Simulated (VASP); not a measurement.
Here is a VASP 6.6.1 calculation.

Contents of INCAR:

```
SYSTEM = H3CCl
PREC     = Accurate       ! precision mode
ENCUT    = 520            ! plane-wave cutoff, eV
EDIFF    = 1E-7           ! SCF threshold, eV
ISMEAR   = 0              ! smearing method
SIGMA    = 0.01           ! smearing width, eV
LREAL    = .FALSE.        ! projectors in reciprocal space
LASPH    = .TRUE.         ! aspherical terms in the spheres
NELM     = 80             ! most SCF steps
ALGO     = Normal         ! electronic algorithm
ISIF     = 2              ! what is computed and relaxed
LWAVE    = .FALSE.        ! write WAVECAR
LCHARG   = .FALSE.        ! write CHGCAR
GGA      = PE             ! functional
IVDW     = 12             ! dispersion correction
IBRION   = 2              ! ionic algorithm
NSW      = 80             ! ionic steps
EDIFFG   = -0.01          ! ionic threshold
```

The input KPOINTS:

```
Automatic mesh
0
G
  1 1 1
  0 0 0
```

POSCAR

```
H3CCl
1.0
   10.8000000000      0.0000000000      0.0000000000
    0.0000000000     11.4000000000      0.0000000000
    0.0000000000      0.0000000000     11.3000000000
H C Cl
3 1 1
Direct
    0.5000000000      0.5975757557      0.5103006609
    0.4165257105      0.4984533963      0.4157021697
    0.5834742895      0.4984533963      0.4157021697
    0.5000000000      0.5110099661      0.4689114782
    0.5000000000      0.4024242443      0.5842978303
```

Potentials or basis: VASP PAW PBE potentials, release 64 (H, C, Cl).

Command:

```bash
$ cat potpaw_PBE.64/H/POTCAR potpaw_PBE.64/C/POTCAR potpaw_PBE.64/Cl/POTCAR > POTCAR
$ mpirun -np 1 vasp_gam > vasp.out
```

(1) What does it give for the dispersion energy per atom?

(2) What does it give for the gap between the frontier levels?

(3) What does it give for the energy gained by relaxing?

Answers

(1) -0.012 eV.

(2) 6.23 eV.

(3) 0.4 meV/atom.

Cost: the PBE+D3(BJ) relaxation behind this (5 atoms in its input) needed 4.6 min of wall time on one MPI rank of Intel Xeon Platinum 8559C (Emerald Rapids). The host was shared with other jobs, which can slow a run.
